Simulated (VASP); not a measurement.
Set up this calculation in VASP 6.6.1, as the native input.

```yaml
Task: relaxation of cell and atoms
Functional: PBEsol
Potentials_or_basis: VASP PAW PBE potentials, release 64 (S)
Cutoff: 500 eV
k_mesh: 21 × 21 × 21
Occupations: fermi-dirac, width 0.08 eV
Spin: no spin polarisation
Target_pressure: 250 GPa
Dipole_correction: no
Further_INCAR_settings: ALGO = Normal; EDIFF = 1e-07; IBRION = 2; EDIFFG = -0.005; NSW = 60; ISIF = 3
```

The structure of S lies in POSCAR:

```
S
1.0
   -1.2335628722      1.2335628722      1.2335628722
    1.2335628722     -1.2335628722      1.2335628722
    1.2335628722      1.2335628722     -1.2335628722
S
1
Direct
    0.0000000000      0.0000000000      0.0000000000
```

This isn't the form of S at room conditions, which is orthorhombic, of S8 rings.

One way to write it, as run:

INCAR

```
PREC     = Accurate       # precision mode
ENCUT    = 500            # plane-wave cutoff, eV
EDIFF    = 1E-7           # SCF threshold, eV
ISMEAR   = -1             # smearing method
SIGMA    = 0.08           # smearing width, eV
LREAL    = False          # projectors in reciprocal space
LASPH    = True           # aspherical terms in the spheres
NELM     = 120            # most SCF steps
ALGO     = Normal         # electronic algorithm
ISIF     = 3              # what is computed and relaxed
LWAVE    = False          # write WAVECAR
LCHARG   = False          # write CHGCAR
GGA      = PS             # functional
IBRION   = 2              # ionic algorithm
NSW      = 60             # ionic steps
EDIFFG   = -0.005         # ionic threshold
PSTRESS  = 2500.0       
GGA_COMPAT= False        
NELMIN   = 4
```

KPOINTS

```
Automatic mesh
0
Gamma
  21 21 21
```

Potentials or basis: VASP PAW PBE potentials, release 64 (S).

Launch:

```sh
$ cat potpaw_PBE.64/S/POTCAR > POTCAR
$ mpirun -np 1 vasp_std > vasp.out
```

Results of the run:

The relaxed volume is 7.46 Å³/atom and the relaxed cell is a = 2.132 Å, b = 2.132 Å, c = 2.132 Å, α = 109.47°, β = 109.47°, γ = 109.47°. The space group after relaxing (to 0.1 Å) is Im-3m (No. 229). The energy change on relaxing (the run minimises the enthalpy) is +77.8 meV/atom, the ionic steps are 3 and the pressure after relaxing is 249.9 GPa. The band gap on the k mesh is zero (bands 3 and 4 overlap by 20.25 eV).

Caveat: the cell is relaxed towards a set pressure, so the run minimises the enthalpy, not the energy; the PAW data sets were made with another functional, which shifts forces and pressure a little.

Wall time 14 s on 1 thread of Intel(R) Xeon(R) Processor (Emerald Rapids), with other jobs on the host, peak memory 0.12 GiB.
